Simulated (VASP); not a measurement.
# Co (P6/mmm) in VASP: notebook

Runs on Co. Level: r2SCAN. Tasks: single point.

Everything below comes from runs of VASP 6.6.1. Logs are shortened: lines on timing, memory, paths and dates and some standing lists are left out, and cuts for length are marked.

**1. The cell of the first run**

Symmetry: P6/mmm, No. 191, hexagonal system. Conventional cell: a = 3.859 Å, b = 3.859 Å, c = 2.366 Å, α = 90.00°, β = 90.00°, γ = 120.00°. Co (site symmetry 6/mmm) has 14 Co at 2.37 to 2.52 Å within 3.1 Å. Co (site symmetry -6m2) has 11 Co at 2.23 to 2.52 Å within 2.9 Å.

**2. Single point, r2SCAN**

Contents of POSCAR:

```
Co
1.0
    3.8589857588      0.0000000000      0.0000000000
   -1.9294928794      3.3419796999      0.0000000000
    0.0000000000      0.0000000000      2.3661206660
Co
3
Direct
    0.0000000000      0.0000000000      0.0000000000
    0.3333333333      0.6666666667      0.5000000000
    0.6666666667      0.3333333333      0.5000000000
```

Contents of INCAR.step1:

```
SYSTEM = Co
PREC = Accurate
ENCUT = 520
ISMEAR = -1
SIGMA = 0.1
LREAL = .FALSE.
LASPH = .TRUE.
NELM = 60
NBANDS = 20
GGA = PE
ALGO = Normal
EDIFF = 1E-4
LWAVE = .TRUE.
LCHARG = .FALSE.
```

Contents of INCAR.step2:

```
SYSTEM = Co
PREC = Accurate
ENCUT = 520
EDIFF = 1E-6
ISMEAR = -1
SIGMA = 0.1
LREAL = .FALSE.
LASPH = .TRUE.
NELM = 60
ALGO = Normal
ISIF = 2
LWAVE = .FALSE.
LCHARG = .TRUE.
METAGGA = R2SCAN
LMIXTAU = .TRUE.
LELF = .TRUE.
LVHAR = .TRUE.
NBANDS = 20
ISTART = 1
```

Contents of KPOINTS:

```
Automatic mesh
0
G
  9 9 13
  0 0 0
```

Potentials or basis: VASP PAW PBE potentials, release 64 (Co).

Launch:

```
$ cat potpaw_PBE.64/Co/POTCAR > POTCAR
$ cp INCAR.step1 INCAR
$ mpirun -np 1 vasp_std > vasp.out
$ cp INCAR.step2 INCAR
$ mpirun -np 1 vasp_std > vasp.out
```

OUTCAR:

```text
SYSTEM = Co
   PREC = Accurate
   ENCUT = 520
   EDIFF = 1E-6
   ISMEAR = -1
   LREAL = .FALSE.
   LASPH = .TRUE.
   NELM = 60
   ISIF = 2
   METAGGA = R2SCAN
   ISTART = 1

 ion  position               nearest neighbor table
   1  0.000  0.000  0.000-   2 2.52   3 2.52   2 2.52   3 2.52   2 2.52   2 2.52   3 2.52   3 2.52
                             3 2.52   3 2.52   2 2.52   2 2.52
   2  0.333  0.667  0.500-   3 2.23   3 2.23   3 2.23   1 2.52   1 2.52   1 2.52   1 2.52   1 2.52
                             1 2.52
   3  0.667  0.333  0.500-   2 2.23   2 2.23   2 2.23   1 2.52   1 2.52   1 2.52   1 2.52   1 2.52
                             1 2.52

  LATTYP: Found a hexagonal cell.
 ALAT       =     3.8589857588
 C/A-ratio  =     0.6131457367

  Lattice vectors:

 A1 = (   3.8589857588,   0.0000000000,   0.0000000000)
 A2 = (  -1.9294928794,   3.3419796999,   0.0000000000)
 A3 = (   0.0000000000,   0.0000000000,   2.3661206660)

Analysis of symmetry for initial positions (statically):
=====================================================================
 Subroutine PRICEL returns:
 Original cell was already a primitive cell.

 Routine SETGRP: Setting up the symmetry group for a
 hexagonal supercell.

 Subroutine GETGRP returns: Found 24 space group operations
 (whereof 24 operations were pure point group operations)
 out of a pool of 24 trial point group operations.

The static configuration has the point symmetry D_6h.

Analysis of symmetry for dynamics (positions and initial velocities):
=====================================================================
 Subroutine PRICEL returns:
 Original cell was already a primitive cell.

 Routine SETGRP: Setting up the symmetry group for a
 hexagonal supercell.

 Subroutine GETGRP returns: Found 24 space group operations
 (whereof 24 operations were pure point group operations)
 out of a pool of 24 trial point group operations.

The dynamic configuration has the point symmetry D_6h.

 Subroutine INISYM returns: Found 24 space group operations
 (whereof 24 operations are pure point group operations),
 and found     1 'primitive' translations

----------------------------------------------------------------------------------------

                                     Primitive cell

  volume of cell :      30.5150

  direct lattice vectors                    reciprocal lattice vectors
     3.858985759  0.000000000  0.000000000     0.259135447  0.149611920  0.000000000
    -1.929492879  3.341979700  0.000000000     0.000000000  0.299223840  0.000000000
     0.000000000  0.000000000  2.366120666     0.000000000  0.000000000  0.422632715

  length of vectors
     3.858985759  3.858985759  2.366120666     0.299223840  0.299223840  0.422632715

  position of ions in fractional coordinates (direct lattice)
     0.000000000  0.000000000  0.000000000
     0.333333333  0.666666667  0.500000000
     0.666666667  0.333333333  0.500000000

  ion indices of the primitive-cell ions
   primitive index   ion index
                 1           1
                 2           2
                 3           3

----------------------------------------------------------------------------------------

 KPOINTS: Automatic mesh

Automatic generation of k-mesh.
 Grid dimensions read from file:
 generate k-points for:    9    9   13

 Generating k-lattice:

  Cartesian coordinates                     Fractional coordinates (reciprocal lattice)
     0.028792827  0.016623547  0.000000000     0.111111111  0.000000000  0.000000000
     0.000000000  0.033247093  0.000000000     0.000000000  0.111111111  0.000000000
     0.000000000  0.000000000  0.032510209     0.000000000  0.000000000  0.076923077

  Length of vectors
     0.033247093  0.033247093  0.032510209

  Shift w.r.t. Gamma in fractional coordinates (k-lattice)
     0.000000000  0.000000000  0.000000000

 Subroutine IBZKPT returns following result:
 ===========================================

 Found     84 irreducible k-points:

 Following reciprocal coordinates:
            Coordinates               Weight
  0.000000  0.000000  0.000000      1.000000
  0.111111 -0.000000  0.000000      6.000000
  0.222222  0.000000  0.000000      6.000000
  0.333333  0.000000  0.000000      6.000000
  0.444444  0.000000  0.000000      6.000000
  0.111111  0.111111  0.000000      6.000000
[... 16 lines left out ...]
  0.333333  0.222222  0.076923     24.000000
  0.333333  0.333333  0.076923      4.000000
 [... further k-points ...]
   k-points           NKPTS =     84   k-points in BZ     NKDIM =     84   number of bands    NBANDS=     20
   number of dos      NEDOS =    301   number of ions     NIONS =      3
   total plane-waves  NPLWV =  16200
   dimension x,y,z NGX =    30 NGY =   30 NGZ =   18
   dimension x,y,z NGXF=    60 NGYF=   60 NGZF=   36
   ions per type =               3
   NGX,Y,Z   is equivalent  to a cutoff of  12.92, 12.92, 12.65 a.u.
   NGXF,Y,Z  is equivalent  to a cutoff of  25.85, 25.85, 25.29 a.u.
 SYSTEM =  Co
   PREC   = accura    normal or accurate (medium, high low for compatibility)
   ISTART =      1    job   : 0-new  1-cont  2-samecut
   ICHARG =      0    charge: 1-file 2-atom 10-const
   ISPIN  =      1    spin polarized calculation?
   LNONCOLLINEAR =      F non collinear calculations
   LSORBIT =      F    spin-orbit coupling
   LASPH  =      T    aspherical Exc in radial PAW
   ENCUT  =  520.0 eV  38.22 Ry    6.18 a.u.   7.18  7.18  4.40*2*pi/ulx,y,z
   NELM   =     60;   NELMIN=  2; NELMDL=  0     # of ELM steps
   EDIFF  = 0.1E-05   stopping-criterion for ELM
   LREAL  =      F    real-space projection
   EDIFFG = 0.1E-04   stopping-criterion for IOM
   NSW    =      0    number of steps for IOM
   IBRION =     -1    ionic relax: 0-MD 1-quasi-New 2-CG
   NFREE  =      0    steps in history (QN), initial steepest desc. (CG)
   ISIF   =      2    stress and relaxation
   ISYM   =      2    0-nonsym 1-usesym 2-fastsym
   POTIM  = 0.5000    time-step for ionic-motion
   TEBEG  =    0.0;   TEEND  =   0.0 temperature during run
   PSTRESS=    0.0 pullay stress
   NELECT =      27.0000    total number of electrons
   NUPDOWN=      -1.0000    fix difference up-down
   EMIN   =  10.00;   EMAX   =-10.00  energy-range for DOS
   EFERMI =   0.00;   METHOD = LEGACY
   ISMEAR =    -1;   SIGMA  =   0.10  broadening in eV -4-tet -1-fermi 0-gaus
   EFERMI_NEDOS =   21; number of points for ismear=-14 and -15
   IALGO  =     38    algorithm
   IMIX   =      4    mixing-type and parameters
     AMIX     =   0.40;   BMIX     =  1.00
     AMIX_MAG =   1.60;   BMIX_MAG =  1.00
  volume/ion in A,a.u.               =      10.17        68.64
  Fermi-wavevector in a.u.,A,eV,Ry     =   1.571658  2.970004 33.607884  2.470110
  Thomas-Fermi vector in A             =   2.673209
   LORBIT       =      0    0 simple, 1 ext, 2 COOP (PROOUT), +10 PAW based schemes
   METAGGA = R2SCAN    functional components
   LHFCALC =     F    Hartree Fock is set to
   AEXX    =    0.0000 exact exchange contribution
   IVDW    =     0    specifies the selected vdW correction
   LEPSILON=     F    determine dielectric tensor
   LRPA    =     F    only Hartree local field effects (RPA)
 non-spin polarized calculation
  energy-cutoff  :      520.00
  volume of cell :       30.52
 maximum number of plane-waves:       843
 NGX is ok and might be reduce to    30
   NGX = 15   NGY = 15   NGZ =  9

 number of electron      26.9999973 magnetization

 Free energy of the ion-electron system (eV)
  ---------------------------------------------------
  ext. energy  EPLUGINS =         0.00000000
  ---------------------------------------------------
  free energy    TOTEN  =       -37.80173053 eV

  energy without entropy =      -37.52377649  energy(sigma->0) =      -37.66275351

 E-fermi :  10.9593     XC(G=0): -15.0338

 val. band max:       10.9541964896   @ k =   0.2222   0.0000   0.4615
 cond. band min:      10.9593323669   @ k =   0.3333   0.0000   0.2308
 fundamental gap:      0.0051358773
 Fermi energy:        10.9592999706

 k-point     1 :       0.0000    0.0000    0.0000
  band No.  band energies     occupation
      1       1.3147      2.00000
      2       6.4472      2.00000
      3       7.8029      2.00000
      4       7.8029      2.00000
      5       7.8345      2.00000
      6       7.8345      2.00000
[... 12 lines left out ...]
     19      18.4402      0.00000
     20      18.4402      0.00000

 k-point     2 :       0.1111   -0.0000    0.0000
  band No.  band energies     occupation
      1       1.5052      2.00000
      2       6.4637      2.00000
      3       7.3477      2.00000
      4       7.5725      2.00000
      5       7.8537      2.00000
      6       8.2574      2.00000
[... 12 lines left out ...]
     19      19.4328      0.00000
     20      20.4071      0.00000

 k-point     3 :       0.2222    0.0000    0.0000
  band No.  band energies     occupation
      1       2.0628      2.00000
      2       6.3533      2.00000
      3       6.9360      2.00000
      4       7.4926      2.00000
      5       7.5013      2.00000
      6       8.4191      2.00000
[... 12 lines left out ...]
     19      19.4002      0.00000
     20      22.5385      0.00000

 k-point     4 :       0.3333    0.0000    0.0000
  band No.  band energies     occupation
      1       2.9423      2.00000
      2       5.9687      2.00000
      3       6.4082      2.00000
      4       7.4072      2.00000
      5       7.5661      2.00000
      6       8.2599      2.00000
[... 12 lines left out ...]
     19      19.3049      0.00000
     20      24.8117      0.00000

 k-point     5 :       0.4444    0.0000    0.0000
  band No.  band energies     occupation
      1       4.0502      2.00000
      2       5.2302      2.00000
      3       5.8736      2.00000
      4       7.6718      2.00000
      5       7.6798      2.00000
      6       7.9927      2.00000
[... 12 lines left out ...]
     19      19.2607      0.00000
     20      27.2187      0.00000
[... 353 lines left out ...]
      6       7.9358      2.00000
[... 12 lines left out ...]
     19      20.0636      0.00000
     20      27.3146      0.00000

 k-point    22 :       0.2222    0.2222    0.0769
  band No.  band energies     occupation
      1       3.5733      2.00000
      2       5.8570      2.00000
      3       6.2475      2.00000
      4       7.5260      2.00000
      5       8.0358      2.00000
      6       8.3214      2.00000
[... 12 lines left out ...]
     19      22.1308      0.00000
     20      22.2150      0.00000

 k-point    23 :       0.3333    0.2222    0.0769
  band No.  band energies     occupation
      1       4.5224      2.00000
      2       5.4038      2.00000
      3       5.8482      2.00000
      4       7.8253      2.00000
      5       7.9689      2.00000
      6       8.1540      2.00000
[... 12 lines left out ...]
     19      21.9891      0.00000
     20      24.5236      0.00000

 k-point    24 :       0.3333    0.3333    0.0769
  band No.  band energies     occupation
      1       5.0015      2.00000
      2       5.4508      2.00000
      3       5.4508      2.00000
      4       7.9820      2.00000
      5       7.9820      2.00000
      6       8.1809      2.00000
[... 12 lines left out ...]
     19      24.3163      0.00000
     20      24.4671      0.00000

 [... further k-points ...]
[... 5 lines left out ...]
  --------------------------------------------------------------------------------------
  -------------------------------------------------------------------------------------
  Total        0.0889183      0.0889183      0.0343680     -0.0000000     -0.0000000     -0.0000000
  in kB        4.6686116      4.6686116      1.8044742     -0.0000000     -0.0000000     -0.0000000
  external PRESSURE =       3.7138991 kB  Pullay stress =       0.0000000 kB

 VOLUME and BASIS-vectors are now :
 -----------------------------------------------------------------------------
  energy-cutoff  :      520.00
  volume of cell :       30.52
      direct lattice vectors                 reciprocal lattice vectors
     3.858985759  0.000000000  0.000000000     0.259135447  0.149611920  0.000000000
    -1.929492879  3.341979700  0.000000000     0.000000000  0.299223840  0.000000000
     0.000000000  0.000000000  2.366120666     0.000000000  0.000000000  0.422632715

 POSITION                                       TOTAL-FORCE (eV/Angst)
 -----------------------------------------------------------------------------------
      0.00000      0.00000      0.00000        -0.000000      0.000000      0.000000
     -0.00000      2.22799      1.18306        -0.000000      0.000000      0.000000
      1.92949      1.11399      1.18306         0.000000      0.000000      0.000000
 -----------------------------------------------------------------------------------
    total drift:                               -0.000000      0.000000      0.000000

  FREE ENERGIE OF THE ION-ELECTRON SYSTEM (eV)
  ---------------------------------------------------
  free  energy   TOTEN  =       -37.8017305276 eV

  energy  without entropy=      -37.5237764912  energy(sigma->0) =      -37.66275351
```

Run time: 2.4 min. Hardware: 1 thread of Intel Xeon Platinum 8488C (Sapphire Rapids), shared host; peak memory 0.17 GiB.

What came out:

| Item | Value |
| --- | --- |
| Free energy | -37.8017 eV |
| Pressure | 0.4 GPa |

Stress tensor (GPa, compression positive):
```
0.47 0.00 0.00
0.00 0.47 0.00
0.00 0.00 0.18
```

Caveat: the PAW data sets were made with another functional, which shifts forces and pressure a little; the run has no spin polarisation. Spin polarisation is off, so any magnetic state and its effect on volume and gap are missing.

(Part 1 of 2 ends here.)
